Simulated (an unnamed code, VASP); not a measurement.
# Hf4C: VASP beside the unnamed code

File INCAR:

```
SYSTEM = Hf4C
PREC     = Accurate       ! precision mode
ENCUT    = 600            ! plane-wave cutoff, eV
EDIFF    = 1E-6           ! SCF threshold, eV
ISMEAR   = 0              ! smearing method
SIGMA    = 0.1            ! smearing width, eV
LREAL    = .False.        ! projectors in reciprocal space
LASPH    = .True.         ! aspherical terms in the spheres
NELM     = 80             ! most SCF steps
ALGO     = Normal         ! electronic algorithm
ISIF     = 3              ! what is computed and relaxed
LWAVE    = .False.        ! write WAVECAR
LCHARG   = .False.        ! write CHGCAR
GGA      = PE             ! functional
IBRION   = 2              ! ionic algorithm
NSW      = 100            ! ionic steps
EDIFFG   = -0.01          ! ionic threshold
```

File KPOINTS:

```
regular mesh
0
Gamma
  10 10 4
  0 0 0
```

Contents of POSCAR:

```
Hf4C
1.0
    3.2848832033      0.0000000000      0.0000000000
    0.0000000000      3.2848832033      0.0000000000
    0.0000000000      0.0000000000      8.7180360561
Hf C
4 1
Direct
    0.5000000000      0.5000000000      0.5000000000
    0.5000000000      0.5000000000      0.0000000000
    0.0000000000      0.0000000000      0.7403503017
    0.0000000000      0.0000000000      0.2596496983
    0.0000000000      0.0000000000      0.0000000000
```

Input for the unnamed code:

```yaml
crystal:
  lattice:
    - [3.2848832033, 0.0, 0.0]
    - [0.0, 3.2848832033, 0.0]
    - [0.0, 0.0, 8.7180360561]
  atoms:
    - { symbol: Hf, position: [0.5, 0.5, 0.5] }
    - { symbol: Hf, position: [0.5, 0.5, 0.0] }
    - { symbol: Hf, position: [0.0, 0.0, 0.7403503017] }
    - { symbol: Hf, position: [0.0, 0.0, 0.2596496983] }
    - { symbol: C, position: [0.0, 0.0, 0.0] }
basis:
  ecutwfc: 420
kpoints:
  mp_grid: { grid: [10, 10, 4] }
hamiltonian:
  xc: pbe
scf:
  occupations: { method: gaussian, width: 0.1 }
output:
  forces: true
  stress: true
  eigenvalues: true
relax:
  adjacent_minimum: "off"
  f_tol: 0.01
  max_steps: 80
  cell: { stress_tol: 0.05 }
```

Alike in both runs: task relaxation of cell and atoms; functional PBE; k mesh 10 × 10 × 4; occupations gaussian, width 0.1 eV; no spin polarisation.

|  | VASP | unnamed code |
| --- | --- | --- |
| version | VASP 6.6.1 | unnamed code |
| potentials or method | VASP PAW PBE potentials, release 64 (Hf_pv, C) | scalar-relativistic, plane waves, PAW |
| plane-wave cutoff (eV) | 600 | 420 |
| valence electrons in the cell | 44 | 108 |

VASP gave:

- gap on the k mesh at the Fermi level, each at its own relaxed structure (eV): none
- relaxed volume (Å³/atom): 18.72
- relaxed length of the cell vector where the two differ most in proportion (Å): 3.277

**Question.** Estimate the unnamed code's values.

**Answer.** gap on the k mesh at the Fermi level, each at its own relaxed structure (eV): none; relaxed volume (Å³/atom): 18.80; relaxed length of the cell vector where the two differ most in proportion (Å): 3.281.

A gap of «none» marks a metal or a gap that the smearing closes. VASP's potentials hold 44 valence electrons a cell and the unnamed code's 108, so a difference there can come from the potentials and not from the codes.

Neither program's run includes spin-orbit coupling.

How long it took:

|  | VASP | unnamed code |
| --- | --- | --- |
| wall time | not given | 115 s |
| run on | 1 core | 1 thread |
| processor | Intel Xeon 6975P-C (Granite Rapids) | Intel Xeon Platinum 8488C (Sapphire Rapids) |
| launch command | `mpirun -np 1 vasp_std > vasp.out` | `dft run input.yaml --threads 1 --pin off --max-ram 2560MiB --backend cpu --events-out ev --progress --plain --runs-dir out` |

Each run was timed once on a shared host, so it is rough. The unnamed code's time covers its whole relaxation, of 6 steps. The unnamed code was a development build. These times show the scale of the cost.
